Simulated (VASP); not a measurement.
A run of VASP 6.6.1 is set up as follows.

File INCAR:

```
PREC = Accurate
ENCUT = 520
EDIFF = 1E-6
ISMEAR = 0
SIGMA = 0.1
LREAL = Auto
LASPH = True
NELM = 60
ALGO = Normal
ISIF = 2
LWAVE = False
LCHARG = True
GGA = PE
LELF = True
LVHAR = True
NBANDS = 230
LUSENCCL = False
```

File KPOINTS:

```
Automatic mesh
0
Gamma
  3 3 3
```

The input POSCAR:

```
Nb32H
1.0
    6.6222320028      6.6222320028      0.0000000000
    6.6222320028      0.0000000000     -6.6222320028
    0.0000000000      6.6222320028     -6.6222320028
Nb H
32 1
Direct
    0.0007027842      0.5005425661      0.4994448999
    0.1251704108      0.6253112996      0.6240028284
    0.2519733527      0.7476731407      0.7481063783
    0.3878923298      0.8621164281      0.8689346730
   -0.0018719519      0.5022429747      0.0019510793
    0.1249550000      0.6263356521      0.1239408404
    0.2502441019      0.7493528614      0.2506335476
    0.3748029364      0.8752062745      0.3745697824
   -0.0024042498      0.0017220025      0.5035458586
    0.1256968194      0.1243126939      0.6250968704
    0.2502647143      0.2514245951      0.7485631729
    0.3739630383      0.3747642787      0.8749350668
   -0.0014128922     -0.0002533134      0.0002409309
    0.1189561918      0.1310522645      0.1378703585
    0.2482850947      0.2524128571      0.2528559101
    0.3744974502      0.3759835051      0.3746772990
    0.4978363788      0.5002728685      0.4997144465
    0.6277535275      0.6222558343      0.6210947454
    0.7535664709      0.7471314804      0.7475740804
    0.8740263853      0.8755118361      0.8751479105
    0.5028766734      0.4964412299     -0.0017347625
    0.6245934148      0.6254160981      0.1247811160
    0.7497360403      0.7521750971      0.2478120669
    0.8752434976      0.8760473051      0.3736515874
    0.5023346356     -0.0019637639      0.4977446424
    0.6236748423      0.1250527767      0.6252240179
    0.7494689099      0.2493064271      0.7506813410
    0.8751191437      0.3748902181      0.8756737906
    0.5006563495     -0.0002350416      0.0002217530
    0.6246979113      0.1248392535      0.1244759319
    0.7477656322      0.2518808612      0.2523145518
    0.8711178493      0.3788915126      0.3777322357
    0.2069833101      0.0430320925      0.9569547695
```

Potentials or basis: VASP PAW PBE potentials, release 64 (Nb_sv, H).

Launch:

```sh
$ cat potpaw_PBE.64/Nb_sv/POTCAR potpaw_PBE.64/H/POTCAR > POTCAR
$ mpirun -np 1 vasp_std > vasp.out
```

(1) What does it give for the band gap on the k mesh?

(2) Estimate the pressure.

(3) Estimate the largest force.

## Answers

(1) zero (an odd number of electrons rules out a gap without spin polarisation).

(2) 0.0 GPa.

(3) 0.321 eV/Å.

Cost: the PBE single point behind this (33 atoms in its input) took 3.1 min on one NVIDIA H100 GPU, with one MPI rank of Intel Xeon 8481C. The host was shared, so the time is rough.
